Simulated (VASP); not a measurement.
Write the native input for VASP 6.6.1 that does the following.

| Item | Value |
| --- | --- |
| Task | density of states |
| Functional | PBE |
| Potentials or basis | VASP PAW PBE potentials, release 64 (Mg, F) |
| Cutoff | 520 eV |
| k mesh | 10 × 10 × 10 |
| Occupations | gaussian, width 0.02 eV |
| Spin | no spin polarisation |
| Dipole correction | no |
| k mesh for the DOS | 15 × 15 × 15 |
| Occupations for the DOS | tetrahedron |
| Further INCAR settings | ALGO = Normal; EDIFF = 1e-06 |

Crystal: MgF2.

```xyz
3
Lattice="-1.5454 2.5407 2.1518 1.5454 -2.5407 2.1518 1.5454 2.5407 -2.1518" Properties=species:S:1:pos:R:3 pbc="T T T"
Mg    1.5454    0.0000    1.5234
F     0.0000    3.8489    0.9887
F     0.0000    1.2325    0.9887
```

These files were run (other wordings do the same):

POSCAR

```
MgF2
1.0
   -1.5453948928      2.5406854938      2.1518085181
    1.5453948928     -2.5406854938      2.1518085181
    1.5453948928      2.5406854938     -2.1518085181
Mg F
1 2
Direct
    0.3539809838      0.8539809838      0.5000000000
    0.9871886361      0.2297421856      0.7574464505
    0.4722957351      0.2297421856      0.2425535495
```

INCAR.step1

```
SYSTEM = MgF2
ALGO = Normal
EDIFF = 1E-6
ENCUT = 520
GGA = PE
ISIF = 2
ISMEAR = 0
LASPH = .True.
LCHARG = .True.
LREAL = .False.
LWAVE = .False.
NBANDS = 15
NELM = 100
PREC = Accurate
SIGMA = 0.02
```

KPOINTS.step1

```
k-points
0
Gamma
  10 10 10
  0 0 0
```

INCAR.step2

```
SYSTEM = MgF2
ALGO = Normal
EDIFF = 1E-6
ENCUT = 520
GGA = PE
ICHARG = 11
ISIF = 2
ISMEAR = -5
LASPH = .True.
LCHARG = .False.
LORBIT = 11
LREAL = .False.
LWAVE = .False.
NEDOS = 2001
NELM = 100
PREC = Accurate
SIGMA = 0.02
```

KPOINTS.step2

```
k-points
0
Gamma
  15 15 15
  0 0 0
```

Potentials or basis: VASP PAW PBE potentials, release 64 (Mg, F).

Command:

```console
$ cat potpaw_PBE.64/Mg/POTCAR potpaw_PBE.64/F/POTCAR > POTCAR
$ cp INCAR.step1 INCAR
$ cp KPOINTS.step1 KPOINTS
$ mpirun -np 1 vasp_std > vasp.out
$ cp INCAR.step2 INCAR
$ cp KPOINTS.step2 KPOINTS
$ mpirun -np 1 vasp_std > vasp.out
```

It gave:

```json
{"Valence electrons inside the program's atomic spheres": "Mg 0.30; F 6.14"}
```

Wall time 93 s on 1 thread of Intel(R) Xeon(R) Platinum 8488C (Sapphire Rapids), on a shared host, peak memory 0.32 GiB.
